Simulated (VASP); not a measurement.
Sr3Cl2:

```xyz
10
Lattice="3.6417 2.1025 6.6284 -3.6417 2.1025 6.6284 0.0000 -4.2051 6.6284" Properties=species:S:1:pos:R:3 pbc="T T T"
Sr   -1.4112   -2.1025    8.2855
Sr    2.5264   -0.1708    8.2855
Sr   -1.1153    2.2734    8.2855
Sr    1.4112    2.1025   11.5998
Sr   -2.5264    0.1708   11.5998
Sr    1.1153   -2.2734   11.5998
Cl    0.0000    0.0000   16.9458
Cl    0.0000    0.0000   12.8821
Cl    0.0000    0.0000    2.9394
Cl    0.0000    0.0000    7.0032
```

| Property | Result |
| --- | --- |
| Program | VASP 6.6.1 |
| Task | relaxation of cell and atoms |
| Functional | PBE |
| Potentials or basis | VASP PAW PBE potentials, release 64 (Sr_sv, Cl) |
| Cutoff | 600 eV |
| k mesh | 3 × 3 × 3 |
| Occupations | gaussian, width 0.1 eV |
| Spin | no spin polarisation |

At the start: pressure 5.1 GPa; volume 30.45 Å³/atom.

Q: Where does the relaxation end?

A: Over 15 steps the energy falls by 205.8 meV/atom and the volume is 35.83 Å³/atom (+17.7 %); space group R-3c (No. 167, to 0.1 Å) before and after.

Step by step:
```tsv
step	energy change (eV)	largest force (eV/Å)	pressure (GPa)	volume (Å³)
1	0.0000	1.0626	5.09	304.51
2	-1.0824	0.7590	1.04	349.13
3	-1.2433	0.5930	-0.80	383.68
4	-1.2464	0.6134	-0.59	378.86
5	-1.3979	0.5787	-0.54	375.63
6	-1.7480	0.4053	-0.26	366.00
7	-1.7687	0.4165	0.87	346.95
8	-1.8927	0.1463	0.15	357.19
9	-1.8987	0.1033	0.28	354.98
10	-2.0167	0.0304	-0.04	359.41
11	-2.0441	0.0815	-0.25	362.92
12	-2.0443	0.0766	-0.23	362.65
13	-2.0548	0.0368	0.20	354.55
14	-2.0554	0.0437	0.12	356.00
15	-2.0582	0.0209	-0.01	358.30
```

Final structure:
```cif
data_structure
_symmetry_space_group_name_H-M 'P 1'
_symmetry_Int_Tables_number 1
_cell_length_a 8.3665
_cell_length_b 8.3665
_cell_length_c 8.3665
_cell_angle_alpha 54.226
_cell_angle_beta 54.226
_cell_angle_gamma 54.226
_cell_volume 358.30
loop_
_atom_site_label
_atom_site_type_symbol
_atom_site_fract_x
_atom_site_fract_y
_atom_site_fract_z
_atom_site_occupancy
Sr1 Sr 0.09031 0.40969 0.75000 1
Sr2 Sr 0.75000 0.09031 0.40969 1
Sr3 Sr 0.40969 0.75000 0.09031 1
Sr4 Sr 0.90969 0.59031 0.25000 1
Sr5 Sr 0.25000 0.90969 0.59031 1
Sr6 Sr 0.59031 0.25000 0.90969 1
Cl1 Cl 0.83063 0.83063 0.83063 1
Cl2 Cl 0.66937 0.66937 0.66937 1
Cl3 Cl 0.16937 0.16937 0.16937 1
Cl4 Cl 0.33063 0.33063 0.33063 1
```

Caveat: the volume moved by over 15 % at a fixed basis, so the end points are rough.

The PBE cell relaxation behind this (10 atoms in its input) took 21 min on one MPI rank of AMD EPYC 9R45 (Zen 5). The command was `mpirun -np 1 vasp_std > vasp.out`. The host was shared with other jobs.
